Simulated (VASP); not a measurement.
Set up this calculation in VASP 6.6.1, as the native input.

| Item | Value |
| --- | --- |
| Task | single point |
| Functional | PBEsol |
| Potentials or basis | VASP PAW PBE potentials, release 64 (Pb_d) |
| Cutoff | 500 eV |
| k mesh | 7 × 7 × 7 |
| Occupations | methfessel-paxton, width 0.1 eV |
| Spin | no spin polarisation |
| Dipole correction | no |
| Further INCAR settings | ALGO = Normal; EDIFF = 1e-06; NBANDS = 13 |

The structure of Pb lies in POSCAR:

```
Pb
1.0
   -1.8962277901      1.8962277901      1.8962277901
    1.8962277901     -1.8962277901      1.8962277901
    1.8962277901      1.8962277901     -1.8962277901
Pb
1
Direct
    0.0000000000      0.0000000000      0.0000000000
```

This isn't the form of Pb at room conditions, which is fcc.

One way to write it, as run:

INCAR

```
SYSTEM = Pb
ALGO     = Normal         ! electronic algorithm
EDIFF    = 1E-6           ! SCF threshold, eV
ENCUT    = 500            ! plane-wave cutoff, eV
GGA      = PS             ! functional
GGA_COMPAT= .False.      
ISIF     = 2              ! what is computed and relaxed
ISMEAR   = 1              ! smearing method
LASPH    = .True.         ! aspherical terms in the spheres
LCHARG   = .False.        ! write CHGCAR
LREAL    = .False.        ! projectors in reciprocal space
LWAVE    = .False.        ! write WAVECAR
NBANDS   = 13             ! bands
NELM     = 120            ! most SCF steps
PREC     = Accurate       ! precision mode
SIGMA    = 0.1            ! smearing width, eV
```

KPOINTS

```
k-points
0
Gamma
  7 7 7
  0 0 0
```

Potentials or basis: VASP PAW PBE potentials, release 64 (Pb_d).

Command:

```bash
$ cat potpaw_PBE.64/Pb_d/POTCAR > POTCAR
$ mpirun -np 1 vasp_std > vasp.out
```

It gave:

```yaml
Pressure: 4.9 GPa
Band_gap_on_the_k_mesh: zero (bands 7 and 8 overlap by 10.61 eV)
```

Caveat: the cell stands under pressure; the PAW data sets were made with another functional, which shifts forces and pressure a little; spin-orbit coupling is left out, which moves the levels of the heavy elements.

It took 4.3 s on 1 thread of Intel(R) Xeon(R) Platinum 8375C CPU @ 2.90GHz (Ice Lake) (shared host), peak memory 0.13 GiB.
